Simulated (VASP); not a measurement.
Runs of VASP 6.6.1 on Rb. The structure is that of space group P6_3/mmc (No. 194), or close to it. The cells are those of the table. This isn't the form of Rb at room conditions, which is bcc.

| task | cell | cutoff (eV) | gap on the mesh (eV) | pressure (GPa) |
| --- | --- | --- | --- | --- |
| single point | a = 3.726, b = 3.726, c = 12.230 Å, angles 90.0, 90.0, 120.0°, 4 atoms | 520 | none | 10.0 |
| relaxation of cell and atoms | relaxed to 40 GPa from a = 3.250, b = 3.250, c = 10.691 Å, angles 90.0, 90.0, 120.0°, 4 atoms | 600 | - | 40.0 |
| single point | a = 4.073, b = 4.073, c = 13.223 Å, angles 90.0, 90.0, 120.0°, 4 atoms | 520 | none | 5.0 |
| relaxation of cell and atoms | relaxed to 20 GPa from a = 3.627, b = 3.627, c = 11.908 Å, angles 90.0, 90.0, 120.0°, 4 atoms | 600 | none | 20.0 |
| relaxation of cell and atoms | relaxed from a = 4.969, b = 4.969, c = 16.202 Å, angles 90.0, 90.0, 120.0°, 4 atoms | 600 | none | 0.0 |
| relaxation of cell and atoms | relaxed to 10 GPa from a = 3.966, b = 3.966, c = 12.875 Å, angles 90.0, 90.0, 120.0°, 4 atoms | 600 | none | 10.0 |
| single point | a = 3.337, b = 3.337, c = 10.980 Å, angles 90.0, 90.0, 120.0°, 4 atoms | 520 | none | (a) |
| single point | a = 4.423, b = 4.423, c = 14.370 Å, angles 90.0, 90.0, 120.0°, 4 atoms | 520 | none | 2.0 |

Alike in all rows: level PBEsol; potentials or basis VASP PAW PBE potentials, release 64 (Rb_sv); no spin polarisation; k mesh 12 × 12 × 4; smearing gaussian 0.1 eV.

Estimate the missing entries.

(a) 20.2.

Caveats: the PAW data sets were made with another functional, which shifts forces and pressure a little; the cell stands under pressure (at least some runs); the cell is relaxed towards a set pressure, so the run minimises the enthalpy, not the energy (at least some runs); the highest band is partly filled, so the run has too few bands (at least some runs).

A k mesh can miss the band edges, and the runs leave out spin-orbit coupling on Rb.

A gap of «none» marks levels without a gap at the run's occupations.

Wall times with 4 atoms in the input: PBEsol single point (4 runs), 4.5 to 8.9 min each; PBEsol cell relaxation (4 runs), 20 to 40 min each. They ran on one MPI rank of various AMD EPYC and Intel Xeon processors. Launch command: `mpirun -np 1 vasp_std > vasp.out`. The times give a sense of scale, and aren't a controlled comparison. The hosts were shared with other jobs.
